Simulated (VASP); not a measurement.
LaTiO3: single point with LDA+U

Crystal: LaTiO3.

```xyz
5
Lattice="3.9200 0.0000 0.0000 0.0000 3.9200 0.0000 0.0000 0.0000 3.9200" Properties=species:S:1:pos:R:3 pbc="T T T"
La    0.0000    0.0000    0.0000
Ti    1.9600    1.9600    1.9600
O     0.0000    1.9600    1.9600
O     1.9600    1.9600    0.0000
O     1.9600    0.0000    1.9600
```

```yaml
Program: VASP 6.6.1
Task: single point
Functional: LDA
Potentials_or_basis: VASP PAW LDA potentials, release 64 (La, Ti_sv, O_h)
Cutoff: 1340 eV
k_mesh: 5 × 5 × 5
Occupations: gaussian, width 0.05 eV
Spin: collinear spin
Starting_moments: "[0.13, 0.55, -0.03, -0.03, -0.03] μB"
Hubbard_terms: Ti d U = 5.0 eV
```

```json
{
  "Pressure": "-0.9 GPa",
  "Net moment": "-0.73 μB per cell",
  "Site moments": "La -0.14; Ti -0.49; O +0.01 μB",
  "Valence electrons inside the program's atomic spheres": "La 8.47; Ti 10.36; O 3.37"
}
```

Levels at points of the mesh, in eV from the Fermi level:
Spin up:
```csv
k point,band 18,band 19,band 20,band 21,band 22,band 23
"(0.00, 0.00, 0.00)",-3.99,-3.99,-3.99,-0.37,-0.37,-0.25
```
Spin down:
```tsv
k point	band 17	band 18	band 19	band 20	band 21	band 22	band 23	band 24	band 25	band 26
(0.00, 0.00, 0.00)	-5.27	-3.99	-3.99	-3.99	-1.08	-1.08	-1.08	-0.45	-0.45	0.89
```

Eigenvalues of the final occupation matrices:
| site | spin | trace | eigenvalues |
| --- | --- | --- | --- |
| site 2 d | 1 | 0.68 | 0.09 0.09 0.09 0.21 0.21 |
| site 2 d | 2 | 1.16 | 0.21 0.21 0.24 0.24 0.24 |

Wall time 7.4 min on 1 thread of AMD EPYC 7R43 64-Core Processor (Zen 3), on a shared host, peak memory 0.35 GiB.

Caveat: a moment this small can come from the mesh or the smearing; spin-orbit coupling is left out, which moves the levels of the heavy elements.
